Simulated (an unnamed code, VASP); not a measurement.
## One calculation of ZrS, two programs

```
Zr S
1.0
     0.00000    2.56714    2.56714
     2.56714    0.00000    2.56714
     2.56714    2.56714    0.00000
Zr S
1 1
Direct
  0.00000 0.00000 0.00000
  0.50000 0.50000 0.50000
```

Alike in both runs: functional LDA; k mesh 14 × 14 × 14; occupations gaussian, width 0.1 eV; no spin polarisation.

The unnamed code relaxed the structure, and its values are those at the end. VASP's run is a single point on that final structure, the one shown.

```csv
,VASP,unnamed code
version,VASP 6.6.1,unnamed code
potentials or method,"VASP PAW LDA potentials, release 64 (Zr_sv, S), cutoff 520 eV","scalar-relativistic, plane waves, PAW"
valence electrons in the cell,18,18
```

VASP gave:

| Item | Value |
| --- | --- |
| gap on the k mesh at the Fermi level (eV) | none |
| pressure (GPa) | 0.2 |

Question: Which values does the unnamed code return?

Answer: gap on the k mesh at the Fermi level (eV): none; pressure (GPa): 0.0.

LDA's correlation is that of Perdew and Zunger in VASP and of Perdew and Wang (1992) in the unnamed code. A gap of «none» marks a metal or a gap that the smearing closes.

Cost of the runs:

- unnamed code: 18 s of wall time on 1 thread of an Intel Xeon Platinum 8259CL (Skylake/Cascade Lake), started by `dft run input.yaml --threads 1 --pin off --max-ram 2048MiB --backend cpu --events-out ev --progress --plain --runs-dir out`.

Each run was timed once on a shared host, so it is rough. The unnamed code's time covers its whole relaxation, of 4 steps. The unnamed code was a development build.
